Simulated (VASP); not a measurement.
Wanted: the native input for a VASP 6.6.1 run.

* Task: single point
* Functional: r2SCAN
* Potentials or basis: VASP PAW PBE potentials, release 64 (Zn, O)
* Cutoff: 520 eV
* k mesh: 6 × 6 × 4
* Occupations: gaussian, width 0.01 eV
* Spin: no spin polarisation
* Dipole correction: no
* Further INCAR settings: ALGO = Normal; EDIFF = 1e-06; NBANDS = 26

Crystal: ZnO.

```
CELL_PARAMETERS angstrom
3.24931 0.00000 0.00000
-1.62465 2.81398 0.00000
0.00000 0.00000 5.20571
ATOMIC_POSITIONS crystal
Zn 0.33365 0.68030 0.49581
Zn 0.67146 0.34012 0.00585
O 0.65687 0.33523 0.38928
O 0.33020 0.64814 0.87659
```

These files were run (other wordings do the same):

POSCAR

```
ZnO
1.0
    3.2493100000      0.0000000000      0.0000000000
   -1.6246500000      2.8139800000      0.0000000000
    0.0000000000      0.0000000000      5.2057100000
Zn O
2 2
Direct
    0.3336510306      0.6803000000      0.4958100000
    0.6714600000      0.3401200000      0.0058500000
    0.6568700000      0.3352300000      0.3892800000
    0.3302000000      0.6481400000      0.8765900000
```

INCAR.step1

```
SYSTEM = ZnO
ALGO = Normal ; EDIFF = 1E-4
ENCUT = 520 ; GGA = PE
ISMEAR = 0 ; LASPH = .True.
LCHARG = .False. ; LREAL = .False.
LWAVE = .True. ; NBANDS = 26
NELM = 80 ; PREC = Accurate
SIGMA = 0.01
```

INCAR.step2

```
SYSTEM = ZnO
ALGO = Normal ; EDIFF = 1E-6
ENCUT = 520 ; ISIF = 2
ISMEAR = 0 ; ISTART = 1
LASPH = .True. ; LCHARG = .True.
LELF = .True. ; LMIXTAU = .True.
LREAL = .False. ; LVHAR = .True.
LWAVE = .False. ; METAGGA = R2SCAN
NBANDS = 26 ; NELM = 80
PREC = Accurate ; SIGMA = 0.01
```

KPOINTS

```
k-points
0
Gamma
  6 6 4
  0 0 0
```

Potentials or basis: VASP PAW PBE potentials, release 64 (Zn, O).

Launch:

```console
$ cat potpaw_PBE.64/Zn/POTCAR potpaw_PBE.64/O/POTCAR > POTCAR
$ cp INCAR.step1 INCAR
$ mpirun -np 1 vasp_std > vasp.out
$ cp INCAR.step2 INCAR
$ mpirun -np 1 vasp_std > vasp.out
```

Results of the run:

* Pressure: 0.1 GPa
* Largest force: 0.622 eV/Å
* Band gap on the k mesh: 1.22 eV

Caveat: the PAW data sets were made with another functional, which shifts forces and pressure a little.

Run time: 4.3 min on 1 thread of AMD EPYC 7R13 Processor (Zen 3), on a shared host, peak memory 0.19 GiB.
